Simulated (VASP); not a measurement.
Pt: relaxation of cell and atoms with r2SCAN

Crystal: Pt.

```xyz
1
Lattice="0.0000 1.9851 1.9851 1.9851 0.0000 1.9851 1.9851 1.9851 0.0000" Properties=species:S:1:pos:R:3 pbc="T T T"
Pt    0.0000    0.0000    0.0000
```

```json
{
 "Program": "VASP 6.6.1",
 "Task": "relaxation of cell and atoms",
 "Functional": "r2SCAN",
 "Potentials or basis": "VASP PAW PBE potentials, release 64 (Pt)",
 "Cutoff": "550 eV",
 "k mesh": "10 × 10 × 10",
 "Occupations": "fermi-dirac, width 0.02 eV",
 "Spin": "no spin polarisation",
 "Dipole correction": "no",
 "Further INCAR settings": "ALGO = Normal; EDIFF = 1e-07; IBRION = 2; EDIFFG = -0.005; NSW = 80; ISIF = 3"
}
```

```
Relaxed volume                        : 15.33 Å³/atom
Relaxed cell                          : a = 2.788 Å, b = 2.788 Å, c = 2.788 Å, α = 60.00°, β = 60.00°, γ = 60.00°
Space group after relaxing (to 0.1 Å) : Fm-3m (No. 225)
Energy gained by relaxing             : 5.3 meV/atom
Ionic steps                           : 4
Pressure after relaxing               : 0.0 GPa
Band gap on the k mesh                : zero (bands 5 and 6 overlap by 2.29 eV)
```

The path:
```csv
step,energy change (eV),largest force (eV/Å),pressure (GPa),volume (Å³)
1,0.0000,0.0000,-5.24,15.64
2,0.0365,0.0000,17.45,14.51
3,-0.0053,0.0000,-0.11,15.34
4,-0.0053,0.0000,0.02,15.33
```

Final structure:
```
CELL_PARAMETERS angstrom
0.00000 1.97168 1.97168
1.97168 0.00000 1.97168
1.97168 1.97168 0.00000
ATOMIC_POSITIONS crystal
Pt 0.00000 0.00000 0.00000
```

Levels at points of the mesh, in eV from the Fermi level:
| k point | band 3 | band 4 | band 5 | band 6 | band 7 | band 8 |
| --- | --- | --- | --- | --- | --- | --- |
| (0.00, 0.00, 0.00) | -3.81 | -3.81 | -1.70 | -1.70 | 15.53 | 20.61 |
| (0.50, 0.00, 0.00) | -3.90 | -0.23 | 0.03 | 0.03 | 6.04 | 15.17 |
| (0.50, 0.50, 0.00) | -0.06 | 0.51 | 0.51 | 1.99 | 9.17 | 11.97 |

Wall time 70 s on 1 thread of Intel Xeon 8481C, on a shared host, peak memory 0.15 GiB.

Caveat: the PAW data sets were made with another functional, which shifts forces and pressure a little; spin-orbit coupling is left out, which moves the levels of the heavy elements.
